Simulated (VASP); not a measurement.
# Fe (Fm-3m) in VASP: relaxation of cell and atoms with PBEsol

Aim: the relaxation of cell and atoms of Fe with PBEsol.

All numbers are computed with VASP 6.6.1; they aren't measurements. Logs are shortened: lines on timing, memory, paths and dates and some standing lists are left out, and cuts for length are marked.

**1. The cell of the first run**

Symmetry: Fm-3m, No. 225, cubic system. Conventional cell: a = 3.612 Å, b = 3.612 Å, c = 3.612 Å, α = 90.00°, β = 90.00°, γ = 90.00°. Fe (site symmetry m-3m) has 12 Fe at 2.55 Å within 3.4 Å.

This isn't the form of Fe at room conditions, which is bcc.

**2. Relaxation of cell and atoms, PBEsol, collinear spin, ferromagnetic start**

INCAR reads:

```
  PREC = Accurate
  ENCUT = 540
  EDIFF = 1E-7
  ISMEAR = -1
  SIGMA = 0.05
  LREAL = False
  LASPH = True
  NELM = 300
  ALGO = All
  ISIF = 3
  LWAVE = False
  LCHARG = False
  ISPIN = 2
  MAGMOM = 2.5
  LORBIT = 11
  LMAXMIX = 4
  GGA = PS
  IBRION = 2
  NSW = 80
  EDIFFG = -0.01
  GGA_COMPAT = False
  NELMIN = 4
  ISEARCH = 1
  KPAR = 4
```

KPOINTS reads:

```
regular mesh
0
Gamma
  15 15 15
```

POSCAR reads:

```
Fe
1.0
    0.0000000000      1.8057818448      1.8057818448
    1.8057818448      0.0000000000      1.8057818448
    1.8057818448      1.8057818448      0.0000000000
Fe
1
Direct
    0.0000000000      0.0000000000      0.0000000000
```

Potentials or basis: VASP PAW PBE potentials, release 64 (Fe).

Run with:

```
$ cat potpaw_PBE.64/Fe/POTCAR > POTCAR
$ mpirun -np 4 vasp_std > vasp.out
```

OUTCAR:

```text
PREC = Accurate
   ENCUT = 540
   EDIFF = 1E-7
   ISMEAR = -1
   LREAL = False
   LASPH = True
   NELM = 300
   ISIF = 3
   ISPIN = 2
   LORBIT = 11
   GGA = PS
   IBRION = 2
   NSW = 80
   EDIFFG = -0.01
   NELMIN = 4

 ion  position               nearest neighbor table
   1  0.000  0.000  0.000-

  LATTYP: Found a face centered cubic cell.
 ALAT       =     3.6115636896

  Lattice vectors:

 A1 = (   0.0000000000,   1.8057818448,   1.8057818448)
 A2 = (   1.8057818448,   0.0000000000,   1.8057818448)
 A3 = (   1.8057818448,   1.8057818448,   0.0000000000)

Analysis of symmetry for initial positions (statically):
=====================================================================
 Subroutine PRICEL returns:
 Original cell was already a primitive cell.

 Routine SETGRP: Setting up the symmetry group for a
 face centered cubic supercell.

 Subroutine GETGRP returns: Found 48 space group operations
 (whereof 48 operations were pure point group operations)
 out of a pool of 48 trial point group operations.

The static configuration has the point symmetry O_h .

Analysis of symmetry for dynamics (positions and initial velocities):
=====================================================================
 Subroutine PRICEL returns:
 Original cell was already a primitive cell.

 Routine SETGRP: Setting up the symmetry group for a
 face centered cubic supercell.

 Subroutine GETGRP returns: Found 48 space group operations
 (whereof 48 operations were pure point group operations)
 out of a pool of 48 trial point group operations.

The dynamic configuration has the point symmetry O_h .

Analysis of structural, dynamic, and magnetic symmetry:
=====================================================================
 Subroutine PRICEL returns:
 Original cell was already a primitive cell.

 Routine SETGRP: Setting up the symmetry group for a
 face centered cubic supercell.

 Subroutine GETGRP returns: Found 48 space group operations
 (whereof 48 operations were pure point group operations)
 out of a pool of 48 trial point group operations.

The overall configuration has the point symmetry O_h .

 Subroutine INISYM returns: Found 48 space group operations
 (whereof 48 operations are pure point group operations),
 and found     1 'primitive' translations

----------------------------------------------------------------------------------------

                                     Primitive cell

  volume of cell :      11.7768

  direct lattice vectors                    reciprocal lattice vectors
     0.000000000  1.805781845  1.805781845    -0.276888375  0.276888375  0.276888375
     1.805781845  0.000000000  1.805781845     0.276888375 -0.276888375  0.276888375
     1.805781845  1.805781845  0.000000000     0.276888375  0.276888375 -0.276888375

  length of vectors
     2.553761176  2.553761176  2.553761176     0.479584733  0.479584733  0.479584733

  position of ions in fractional coordinates (direct lattice)
     0.000000000  0.000000000  0.000000000

  ion indices of the primitive-cell ions
   primitive index   ion index
                 1           1

----------------------------------------------------------------------------------------

 KPOINTS: regular mesh

Automatic generation of k-mesh.
 Grid dimensions read from file:
 generate k-points for:   15   15   15

 Generating k-lattice:

  Cartesian coordinates                     Fractional coordinates (reciprocal lattice)
    -0.018459225  0.018459225  0.018459225     0.066666667  0.000000000  0.000000000
     0.018459225 -0.018459225  0.018459225     0.000000000  0.066666667  0.000000000
     0.018459225  0.018459225 -0.018459225     0.000000000  0.000000000  0.066666667

  Length of vectors
     0.031972316  0.031972316  0.031972316

  Shift w.r.t. Gamma in fractional coordinates (k-lattice)
     0.000000000  0.000000000  0.000000000

 Subroutine IBZKPT returns following result:
 ===========================================

 Found    120 irreducible k-points:

 Following reciprocal coordinates:
            Coordinates               Weight
  0.000000  0.000000  0.000000      1.000000
  0.066667  0.000000  0.000000      8.000000
  0.133333  0.000000  0.000000      8.000000
  0.200000  0.000000  0.000000      8.000000
  0.266667  0.000000  0.000000      8.000000
  0.333333  0.000000  0.000000      8.000000
[... 16 lines left out ...]
  0.133333  0.133333  0.000000      6.000000
  0.200000  0.133333  0.000000     24.000000
 [... further k-points ...]
   k-points           NKPTS =    120   k-points in BZ     NKDIM =    120   number of bands    NBANDS=      9
   number of dos      NEDOS =    301   number of ions     NIONS =      1
   total plane-waves  NPLWV =   8000
   dimension x,y,z NGX =    20 NGY =   20 NGZ =   20
   dimension x,y,z NGXF=    40 NGYF=   40 NGZF=   40
   ions per type =               1
   NGX,Y,Z   is equivalent  to a cutoff of  13.02, 13.02, 13.02 a.u.
   NGXF,Y,Z  is equivalent  to a cutoff of  26.04, 26.04, 26.04 a.u.
 SYSTEM =  unknown system
   PREC   = accura    normal or accurate (medium, high low for compatibility)
   ISTART =      0    job   : 0-new  1-cont  2-samecut
   ICHARG =      2    charge: 1-file 2-atom 10-const
   ISPIN  =      2    spin polarized calculation?
   LNONCOLLINEAR =      F non collinear calculations
   LSORBIT =      F    spin-orbit coupling
   LASPH  =      T    aspherical Exc in radial PAW
   ENCUT  =  540.0 eV  39.69 Ry    6.30 a.u.   4.84  4.84  4.84*2*pi/ulx,y,z
   NELM   =    300;   NELMIN=  4; NELMDL= -5     # of ELM steps
   EDIFF  = 0.1E-06   stopping-criterion for ELM
   LREAL  =      F    real-space projection
   EDIFFG = -.1E-01   stopping-criterion for IOM
   NSW    =     80    number of steps for IOM
   IBRION =      2    ionic relax: 0-MD 1-quasi-New 2-CG
   NFREE  =      1    steps in history (QN), initial steepest desc. (CG)
   ISIF   =      3    stress and relaxation
   ISYM   =      2    0-nonsym 1-usesym 2-fastsym
   POTIM  = 0.5000    time-step for ionic-motion
   TEBEG  =    0.0;   TEEND  =   0.0 temperature during run
   PSTRESS=    0.0 pullay stress
   NELECT =       8.0000    total number of electrons
   NUPDOWN=      -1.0000    fix difference up-down
   EMIN   =  10.00;   EMAX   =-10.00  energy-range for DOS
   EFERMI =   0.00;   METHOD = LEGACY
   ISMEAR =    -1;   SIGMA  =   0.05  broadening in eV -4-tet -1-fermi 0-gaus
   EFERMI_NEDOS =   21; number of points for ismear=-14 and -15
   IALGO  =     58    algorithm
   IMIX   =      4    mixing-type and parameters
     AMIX     =   0.40;   BMIX     =  1.00
     AMIX_MAG =   1.60;   BMIX_MAG =  1.00
  volume/ion in A,a.u.               =      11.78        79.47
  Fermi-wavevector in a.u.,A,eV,Ry     =   1.439117  2.719537 28.178465  2.071059
  Thomas-Fermi vector in A             =   2.558009
   LORBIT       =     11    0 simple, 1 ext, 2 COOP (PROOUT), +10 PAW based schemes
   GGA     = PS    functional components
   LHFCALC =     F    Hartree Fock is set to
   AEXX    =    0.0000 exact exchange contribution
   IVDW    =     0    specifies the selected vdW correction
   LEPSILON=     F    determine dielectric tensor
   LRPA    =     F    only Hartree local field effects (RPA)
 conjugate gradient relaxation of ions
 spin polarized calculation
  energy-cutoff  :      540.00
  volume of cell :       11.78
 maximum number of plane-waves:       347
   NGX =  9   NGY =  9   NGZ =  9

--------------------------------------- Ionic step        1  -------------------------------------------

 number of electron       8.0000004 magnetization       2.5575717

 Free energy of the ion-electron system (eV)
  ---------------------------------------------------
  ext. energy  EPLUGINS =         0.00000000
  ---------------------------------------------------
  free energy    TOTEN  =        -8.72118105 eV

  energy without entropy =       -8.71000344  energy(sigma->0) =       -8.71559225

------------------------ aborting loop because EDIFF is reached ----------------------------------------

  FORCE on cell =-STRESS in cart. coord.  units (eV):
  Direction    XX          YY          ZZ          XY          YZ          ZX
  --------------------------------------------------------------------------------------
  -------------------------------------------------------------------------------------
  Total       -0.3679145     -0.3679145     -0.3679145      0.0000000      0.0000000     -0.0000000
  in kB      -50.0531778    -50.0531778    -50.0531778      0.0000000      0.0000000     -0.0000000
  external PRESSURE =     -50.0531778 kB  Pullay stress =       0.0000000 kB
[... 232 lines left out ...]
  energy  without entropy=       -8.8500180982  energy(sigma->0) =       -8.85596270

--------------------------------------- Ionic step        8  -------------------------------------------

 number of electron       7.9999998 magnetization      -0.0002304

 Free energy of the ion-electron system (eV)
  ---------------------------------------------------
  ext. energy  EPLUGINS =         0.00000000
  ---------------------------------------------------
  free energy    TOTEN  =        -8.86239045 eV

  energy without entropy =       -8.85062545  energy(sigma->0) =       -8.85650795

 E-fermi :   7.0430     XC(G=0): -14.1518

 val. band max:        7.0396028862   @ k =   0.0667   0.0667   0.0000
 cond. band min:       7.0524847430   @ k =  -0.2667   0.0667   0.0000
 fundamental gap:      0.0128818567
 Fermi energy:         7.0430385640

 spin component 1

 k-point     1 :       0.0000    0.0000    0.0000
  band No.  band energies     occupation
      1      -2.0248      1.00000
      2       5.3383      1.00000
      3       5.3383      1.00000
      4       5.3383      1.00000
      5       6.9941      0.72712
      6       6.9941      0.72712
      7      30.7105      0.00000
      8      36.4539      0.00000
      9      36.4539      0.00000
[... 265 lines left out ...]
 k-point    24 :       0.2000    0.1333    0.0000
  band No.  band energies     occupation
      1      -0.3759      1.00000
      2       4.5838      1.00000
      3       5.8482      1.00000
      4       5.9124      1.00000
      5       6.4438      0.99999
      6       7.2651      0.01165
      7      28.7395      0.00000
      8      30.8762      0.00000
      9      31.9497      0.00000

 [... further k-points ...]

 spin component 2

 k-point     1 :       0.0000    0.0000    0.0000
  band No.  band energies     occupation
      1      -2.0248      1.00000
      2       5.3381      1.00000
      3       5.3381      1.00000
      4       5.3381      1.00000
      5       6.9937      0.72875
      6       6.9937      0.72874
      7      30.7106      0.00000
      8      36.4539      0.00000
      9      36.4539      0.00000
[... 265 lines left out ...]
 k-point    24 :       0.2000    0.1333    0.0000
  band No.  band energies     occupation
      1      -0.3759      1.00000
      2       4.5837      1.00000
      3       5.8481      1.00000
      4       5.9123      1.00000
      5       6.4435      0.99999
      6       7.2648      0.01175
      7      28.7395      0.00000
      8      30.8761      0.00000
      9      31.9496      0.00000

 [... further k-points ...]

------------------------ aborting loop because EDIFF is reached ----------------------------------------

  FORCE on cell =-STRESS in cart. coord.  units (eV):
  Direction    XX          YY          ZZ          XY          YZ          ZX
  --------------------------------------------------------------------------------------
  -------------------------------------------------------------------------------------
  Total        0.0007609      0.0007609      0.0007609      0.0000000      0.0000000      0.0000000
  in kB        0.1237307      0.1237307      0.1237307      0.0000000      0.0000000      0.0000000
  external PRESSURE =       0.1237307 kB  Pullay stress =       0.0000000 kB
[... 16 lines left out ...]
  FREE ENERGIE OF THE ION-ELECTRON SYSTEM (eV)
  ---------------------------------------------------
  free  energy   TOTEN  =        -8.8623904461 eV

  energy  without entropy=       -8.8506254845  energy(sigma->0) =       -8.85650797

 reached required accuracy - stopping structural energy minimisation

 total charge

# of ion       s       p       d       tot
------------------------------------------
    1        0.559   0.675   6.370   7.604

 magnetization (x)

# of ion       s       p       d       tot
------------------------------------------
    1        0.000   0.000  -0.000  -0.000
```

It took 88 s on 4 MPI ranks of Intel Xeon 6975P-C (Granite Rapids), shared host; peak memory 0.17 GiB.

Results:

```
Free energy                                           : -8.8624 eV
Relaxed volume                                        : 9.85 Å³/atom
Relaxed cell                                          : a = 2.406 Å, b = 2.406 Å, c = 2.406 Å, α = 60.00°, β = 60.00°, γ = 60.00°
Space group after relaxing (to 0.1 Å)                 : Fm-3m (No. 225)
Energy gained by relaxing                             : 141.2 meV/atom
Ionic steps                                           : 8
Pressure after relaxing                               : 0.0 GPa
Band gap on the k mesh                                : zero (filled and empty bands overlap)
Net moment                                            : 0.00 μB per cell
Valence electrons inside the program's atomic spheres : Fe 7.60
```

Step by step:
```tsv
step	energy change (eV)	largest force (eV/Å)	pressure (GPa)	volume (Å³)
1	0.0000	0.0000	-5.01	11.78
2	-0.0430	0.0000	-20.15	11.16
3	-0.1228	0.0000	14.97	9.44
4	-0.1361	0.0000	-6.98	10.08
5	-0.1412	0.0000	-0.46	9.87
6	-0.1412	0.0000	0.71	9.83
7	-0.1407	0.0000	-2.20	9.92
8	-0.1412	0.0000	0.01	9.85
```

Final structure:
```xyz
1
Lattice="0.0000 1.7015 1.7015 1.7015 0.0000 1.7015 1.7015 1.7015 0.0000" Properties=species:S:1:pos:R:3 pbc="T T T"
Fe    0.0000    0.0000    0.0000
```

Levels at points of the mesh, in eV from the Fermi level:
Spin up:
```csv
k point,band 1,band 2,band 3,band 4,band 5,band 6,band 7,band 8,band 9
"(0.00, 0.00, 0.00)",-9.07,-1.70,-1.70,-1.70,-0.05,-0.05,23.67,29.41,29.41
```
Spin down:
| k point | band 2 | band 3 | band 4 | band 5 | band 6 | band 7 |
| --- | --- | --- | --- | --- | --- | --- |
| (0.00, 0.00, 0.00) | -1.70 | -1.70 | -1.70 | -0.05 | -0.05 | 23.67 |

Caveat: the volume moved by over 15 % at a fixed basis, so the end points are rough; the moments typed at the start vanished in this run; the PAW data sets were made with another functional, which shifts forces and pressure a little.
